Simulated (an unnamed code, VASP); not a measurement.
Re in VASP and in the unnamed code

```xyz
1
Lattice="-0.0988 1.9750 1.9750 1.9750 -0.0988 1.9750 1.8762 1.8762 0.0000" Properties=species:S:1:pos:R:3 pbc="T T T"
Re    0.0000    0.0000    0.0000
```

Change from the starting cell: strain -0.1000 x Voigt [0, 0, 0, 0, 0, 1], atoms carried along.

Alike in both runs: task single point; functional PBEsol; k mesh 20 × 20 × 20; occupations gaussian, width 0.15 eV; no spin polarisation.

|  | VASP | unnamed code |
| --- | --- | --- |
| version | VASP 6.6.1 | unnamed code |
| potentials or method | VASP PAW PBE potentials, release 64 (Re) | scalar-relativistic, plane waves, PAW |
| plane-wave cutoff (eV) | 520 | 420 |
| valence electrons in the cell | 7 | 15 |

```tsv
	VASP	unnamed code	unnamed code less VASP
gap on the k mesh at the Fermi level (eV)	none	none	-
pressure (GPa)	-15.4	-15.0	+0.43
traceless stress, the component that is largest in VASP (GPa)	19.43	19.62	+0.190
```

VASP's potentials were made for PBE, not for PBEsol. A gap of «none» marks a metal or a gap that the smearing closes. VASP's potentials hold 7 valence electrons a cell and the unnamed code's 15, so a difference there can come from the potentials and not from the codes.

Spin-orbit coupling is off throughout.

Cost of the runs:

- unnamed code: 14 s of wall time on 1 thread of an Arm Neoverse V1, started by `dft run input.yaml --threads 1 --pin off --max-ram 2560MiB --backend cpu --events-out ev --progress --plain --runs-dir out`.

Each run was timed once on a shared host, so it is rough. A time includes anything else that the run computed. The unnamed code was a development build.
